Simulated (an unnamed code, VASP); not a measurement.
**Two plane-wave programs on VO2**

```
CELL_PARAMETERS angstrom
4.34112 0.00000 0.00000
0.00000 4.34112 0.00000
0.00000 0.00000 2.95362
ATOMIC_POSITIONS crystal
V 0.00000 0.00000 0.00000
V 0.50000 0.50000 0.50000
O 0.29891 0.29891 0.00000
O 0.70109 0.70109 0.00000
O 0.79891 0.20109 0.50000
O 0.20109 0.79891 0.50000
```

Alike in both runs: task single point; functional PBE; k mesh 6 × 6 × 10; occupations gaussian, width 0.02 eV; collinear spin; Hubbard terms V d U = 3.25 eV.

```csv
,VASP,unnamed code
version,VASP 6.6.1,unnamed code
potentials or method,"VASP PAW PBE potentials, release 64 (V_sv, O)","scalar-relativistic, plane waves, PAW"
plane-wave cutoff (eV),600,420
valence electrons in the cell,50,50
```

```tsv
	VASP	unnamed code	unnamed code less VASP
gap on the k mesh at the Fermi level (eV)	1.02	1.02	-0.007
least direct gap on the mesh (eV)	1.26	1.23	-0.031
rms of the force components (eV/Å)	0.037	0.003	-0.0345
net moment per atom (μB)	0.33	0.33	0.000
size of the moment on the site where the two differ most (μB)	1.04	0.81	-0.235
```

Site moments also hang on the region over which each program counts them. The programs project onto different local orbitals, so the same U acts differently, and such runs can settle in different states. Atom by atom the forces differ by 0.034 eV/Å (rms over components). The unnamed code's warnings: stability check not made.

How long it took:

|  | VASP | unnamed code |
| --- | --- | --- |
| wall time | not given | 63 s |
| run on | 1 core | 1 thread |
| processor | Intel Xeon Platinum 8259CL (Skylake/Cascade Lake) | Intel Xeon 6975P-C (Granite Rapids) |
| launch command | `mpirun -np 1 vasp_std > vasp.out` | `dft run input.yaml --threads 1 --pin off --max-ram 2560MiB --backend cpu --events-out ev --progress --plain --runs-dir out` |

Each time is that of a single run on a shared host, so it is rough. A time includes anything else that the run computed. The unnamed code was a development build. These times show the scale of the cost.
